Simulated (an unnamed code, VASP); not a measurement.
## Two plane-wave programs on TaN

```
Ta N
1.0
     0.00000    2.17384    2.17384
     2.17384    0.00000    2.17384
     2.17384    2.17384    0.00000
Ta N
1 1
Direct
  0.50000 0.50434 0.50000
  0.00000 0.94388 0.00000
```

Change from the starting cell: mode 4 frozen in at -0.122 Å and mode 6 at -0.122 Å (largest displacements).

Alike in both runs: task single point; functional LDA; k mesh 18 × 18 × 18; occupations gaussian, width 0.15 eV; no spin polarisation.

|  | VASP | unnamed code |
| --- | --- | --- |
| version | VASP 6.6.1 | unnamed code |
| potentials or method | VASP PAW LDA potentials, release 64 (Ta_pv, N), cutoff 520 eV | scalar-relativistic, plane waves, PAW |
| valence electrons in the cell | 16 | 18 |

|  | VASP | unnamed code | unnamed code less VASP |
| --- | --- | --- | --- |
| gap on the k mesh at the Fermi level (eV) | none | none | - |
| pressure (GPa) | 8.7 | 6.3 | -2.32 |
| traceless stress, the component that is largest in VASP (GPa) | -6.57 | -6.46 | +0.116 |
| rms of the force components (eV/Å) | 1.119 | 1.102 | -0.0178 |

LDA's correlation is that of Perdew and Zunger in VASP and of Perdew and Wang (1992) in the unnamed code. Atom by atom the forces differ by 0.018 eV/Å (rms over components). A gap of «none» marks a metal or a gap that the smearing closes. VASP's potentials hold 16 valence electrons a cell and the unnamed code's 18, so a difference there can come from the potentials and not from the codes.

Neither program's run includes spin-orbit coupling.

Time and hardware:

- unnamed code: 21 s of wall time on 1 thread of an AMD EPYC 7R43 (Zen 3), started by `dft run input.yaml --threads 1 --pin off --max-ram 2048MiB --backend cpu --events-out ev --progress --plain --runs-dir out`.

Each run was timed once on a host shared with other jobs, which can slow it. A run may also have computed things that aren't shown. The unnamed code was a development build. These times show the scale of the cost.
